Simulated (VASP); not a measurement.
# C (R-3m) in VASP: a series of runs, part 2 of 2

VASP 6.6.1.

## (4) Relaxation of shape and atoms at fixed volume, PBE+D3(BJ) (8.57 Å³/atom)

This run uses another cell than the first one, of 8.57 Å³/atom.

The input, INCAR:

```
SYSTEM = C
ALGO = Normal
EDIFF = 1E-6
EDIFFG = -0.01
ENCUT = 600
GGA = PE
IBRION = 2
ISIF = 4
ISMEAR = 0
IVDW = 12
LASPH = .TRUE.
LCHARG = .FALSE.
LREAL = .FALSE.
LWAVE = .FALSE.
NELM = 60
NSW = 50
PREC = Accurate
SIGMA = 0.01
```

The input, KPOINTS:

```
k-points
0
G
  18 18 18
  0 0 0
```

The input, POSCAR:

```
C
1.0
    1.2184737567      0.7034861514      6.6669262194
   -1.2184737567      0.7034861514      6.6669262194
    0.0000000000     -1.4069723028      6.6669262194
C
4
Direct
    0.9188225642      0.9188225642      0.9188225642
    0.2521292835      0.2521292835      0.2521292835
    0.7478707165      0.7478707165      0.7478707165
    0.0811774358      0.0811774358      0.0811774358
```

Potentials or basis: VASP PAW PBE potentials, release 64 (C).

Run with:

```console
cat potpaw_PBE.64/C/POTCAR > POTCAR
mpirun -np 1 vasp_std > vasp.out
```

OUTCAR:

```text
SYSTEM = C
   EDIFF = 1E-6
   EDIFFG = -0.01
   ENCUT = 600
   GGA = PE
   IBRION = 2
   ISIF = 4
   ISMEAR = 0
   IVDW = 12
   LASPH = .TRUE.
   LREAL = .FALSE.
   NELM = 60
   NSW = 50
   PREC = Accurate
 IVDW          = 12

 ion  position               nearest neighbor table
   1  0.919  0.919  0.919-   2 1.41   2 1.41   2 1.41
   2  0.252  0.252  0.252-   1 1.41   1 1.41   1 1.41
   3  0.748  0.748  0.748-   4 1.41   4 1.41   4 1.41
   4  0.081  0.081  0.081-   3 1.41   3 1.41   3 1.41

  LATTYP: Found a trigonal (rhomboedric) cell.
 ALAT       =     6.8137710760
 COS(alpha) =     0.9360431187

  Lattice vectors:

 A1 = (   1.2184737567,   0.7034861514,   6.6669262194)
 A2 = (  -1.2184737567,   0.7034861514,   6.6669262194)
 A3 = (   0.0000000000,  -1.4069723028,   6.6669262194)

Analysis of symmetry for initial positions (statically):
=====================================================================
 Subroutine PRICEL returns:
 Original cell was already a primitive cell.

 Routine SETGRP: Setting up the symmetry group for a
 trigonal (rhombohedral) supercell.

 Subroutine GETGRP returns: Found 12 space group operations
 (whereof 12 operations were pure point group operations)
 out of a pool of 12 trial point group operations.

The static configuration has the point symmetry D_3d.

Analysis of symmetry for dynamics (positions and initial velocities):
=====================================================================
 Subroutine PRICEL returns:
 Original cell was already a primitive cell.
[... 159 lines left out ...]
  free energy    TOTEN  =       -36.78469643 eV

  energy without entropy =      -36.78469643  energy(sigma->0) =      -36.78469643

------------------------ aborting loop because EDIFF is reached ----------------------------------------

 Edisp (eV)   -0.62992

 E8    (eV) :    -0.1786
[... 75 lines left out ...]
--------------------------------------- Ionic step        3  -------------------------------------------

 number of electron      16.0000000 magnetization

 Free energy of the ion-electron system (eV)
  ---------------------------------------------------
  ext. energy  EPLUGINS =         0.00000000
  ---------------------------------------------------
  free energy    TOTEN  =       -36.79982562 eV

  energy without entropy =      -36.79982562  energy(sigma->0) =      -36.79982562

 E-fermi :   4.8427     XC(G=0): -10.5003

 val. band max:        4.7628362537   @ k =  -0.3333   0.3333   0.0000
 cond. band min:       5.1184247508   @ k =  -0.3333   0.3333   0.0000
 fundamental gap:      0.3555884971
 Fermi energy:         4.8427122340

 k-point     1 :       0.0000    0.0000    0.0000
  band No.  band energies     occupation
      1     -14.7814      2.00000
      2     -14.4097      2.00000
      3      -3.7274      2.00000
      4      -1.4725      2.00000
      5       1.9478      2.00000
      6       1.9478      2.00000
      7       1.9507      2.00000
      8       1.9507      2.00000
      9       9.4397      0.00000
     10      13.3306      0.00000
     11      13.3362      0.00000
     12      13.3426      0.00000
[... 331 lines left out ...]
 k-point    24 :      -0.2222    0.0556    0.0000
  band No.  band energies     occupation
      1     -13.2371      2.00000
      2     -12.9028      2.00000
      3      -2.5033      2.00000
      4      -2.4234      2.00000
      5      -1.8584      2.00000
      6      -0.3096      2.00000
      7      -0.2843      2.00000
      8       0.2207      2.00000
      9      11.3197      0.00000
     10      11.9156      0.00000
     11      12.3716      0.00000
     12      13.3611      0.00000

 [... further k-points ...]

------------------------ aborting loop because EDIFF is reached ----------------------------------------

 Edisp (eV)   -0.64500

 E8    (eV) :    -0.1834
[... 27 lines left out ...]
  FREE ENERGIE OF THE ION-ELECTRON SYSTEM (eV)
  ---------------------------------------------------
  free  energy   TOTEN  =       -37.4448243156 eV

  energy  without entropy=      -37.4448243156  energy(sigma->0) =      -37.44482432

 reached required accuracy - stopping structural energy minimisation
```

Run time: 18 min. Hardware: 1 thread of Intel Xeon 6975P-C (Granite Rapids), shared host; peak memory 0.55 GiB.

Results:

- Free energy: -37.4448 eV
- Energy gained by relaxing: 7.6 meV/atom
- Ionic steps: 3
- Pressure after relaxing: 2.3 GPa
- Largest force after relaxing: 0.003 eV/Å
- Dispersion energy per atom: -0.161 eV

Forces in eV/Å, atoms in the order of the input:
```
C    0.000  0.000  0.003
C    0.000  0.000 -0.003
C    0.000  0.000  0.003
C    0.000  0.000 -0.003
```

The path:
```
step  energy change (eV)  largest force (eV/Å)  pressure (GPa)  volume (Å³)
   1              0.0000                0.0024           11.06        34.29
   2             -0.0269                0.0052           -0.43        34.29
   3             -0.0302                0.0034            2.35        34.29
```

Final structure:
```
C
1.0
     1.23023    0.71027    6.54010
    -1.23023    0.71027    6.54010
     0.00000   -1.42055    6.54010
C
4
Cartesian
  0.0000 0.0000 18.0276
  0.0000 0.0000 4.9468
  0.0000 0.0000 14.6735
  0.0000 0.0000 1.5928
```

## (5) Overview

```csv
cell,pressure (GPa),largest force (eV/Å)
"relaxed from a = 6.440 Å, angles 21.7°, 4 atoms, atomic positions A",7.4,0.01
"relaxed from a = 6.625 Å, angles 21.2°, 4 atoms, atomic positions B",4.5,0.01
"relaxed from a = 6.814 Å, angles 20.6°, 4 atoms, atomic positions C",2.3,-
```

Alike in all rows: task relaxation of shape and atoms at fixed volume; level PBE+D3(BJ); potentials or basis VASP PAW PBE potentials, release 64 (C); no spin polarisation; k mesh 18 × 18 × 18; cutoff (eV) 600; smearing gaussian 0.01 eV.

Absolute energies hang on the potentials; compare differences alone.
